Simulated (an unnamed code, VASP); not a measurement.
CuO in VASP and in the unnamed code

Contents of INCAR:

```
SYSTEM = CuO
  ALGO = Normal
  EDIFF = 1E-7
  ENCUT = 520
  GGA = PS
  ISIF = 2
  ISMEAR = 0
  LASPH = .True.
  LCHARG = .False.
  LREAL = .False.
  LWAVE = .False.
  NBANDS = 25
  NELM = 80
  PREC = Accurate
  SIGMA = 0.1
```

Contents of KPOINTS:

```
k-points
0
Gamma
  8 8 4
  0 0 0
```

File POSCAR:

```
CuO
1.0
    2.3446500000     -1.7134000000      0.0000000000
    2.3446500000      1.7134000000      0.0000000000
   -0.8605500000      0.0000000000      5.0594400000
Cu O
2 2
Direct
    0.0032000000      0.4968000000      0.0000000000
    0.4968000000      0.0032000000      0.5000000000
    0.5714000000      0.4056000000      0.2537000000
    0.4056000000      0.5714000000      0.7537000000
```

Input for the unnamed code:

```yaml
crystal:
  lattice:
    - [2.34465, -1.7134, 0.0]
    - [2.34465, 1.7134, 0.0]
    - [-0.86055, 0.0, 5.05944]
  atoms:
    - { symbol: Cu, position: [0.0032, 0.4968, 0.0] }
    - { symbol: Cu, position: [0.4968, 0.0032, 0.5] }
    - { symbol: O, position: [0.5714, 0.4056, 0.2537] }
    - { symbol: O, position: [0.4056, 0.5714, 0.7537] }
basis:
  ecutwfc: 420
kpoints:
  mp_grid: { grid: [8, 8, 4] }
hamiltonian:
  xc: pbesol
scf:
  occupations: { method: gaussian, width: 0.1 }
output:
  forces: true
  stress: true
  eigenvalues: true
```

Alike in both runs: task single point; functional PBEsol; k mesh 8 × 8 × 4; occupations gaussian, width 0.1 eV; no spin polarisation.

|  | VASP | unnamed code |
| --- | --- | --- |
| version | VASP 6.6.1 | unnamed code |
| potentials or method | VASP PAW PBE potentials, release 64 (Cu, O) | scalar-relativistic, plane waves, PAW |
| plane-wave cutoff (eV) | 520 | 420 |
| valence electrons in the cell | 34 | 50 |

VASP gave:

| Quantity | Value |
| --- | --- |
| gap on the k mesh at the Fermi level (eV) | none |
| pressure (GPa) | -2.0 |
| traceless stress, the component that is largest in VASP (GPa) | 1.88 |
| rms of the force components (eV/Å) | 0.433 |

**Question.** Which values does the unnamed code return?

**Answer.** gap on the k mesh at the Fermi level (eV): none; pressure (GPa): -2.7; traceless stress, the component that is largest in VASP (GPa): 2.25; rms of the force components (eV/Å): 0.426.

VASP's potentials were made for PBE, not for PBEsol. Atom by atom the forces differ by 0.022 eV/Å (rms over components). A gap of «none» marks a metal or a gap that the smearing closes. VASP's potentials hold 34 valence electrons a cell and the unnamed code's 50, so a difference there can come from the potentials and not from the codes.

How long it took:

|  | VASP | unnamed code |
| --- | --- | --- |
| wall time | not given | 8.2 s |
| run on | 1 core | 1 thread |
| processor | Intel Xeon 8259CL | Intel Xeon at 2.7 GHz |
| launch command | `mpirun -np 1 vasp_std > vasp.out` | `dft run input.yaml --threads 1 --pin off --max-ram 2560MiB --backend cpu --events-out ev --progress --plain --runs-dir out` |

Each run was timed once on a host shared with other jobs, which can slow it. A time includes anything else that the run computed. The unnamed code was a development build. These times show the scale of the cost.
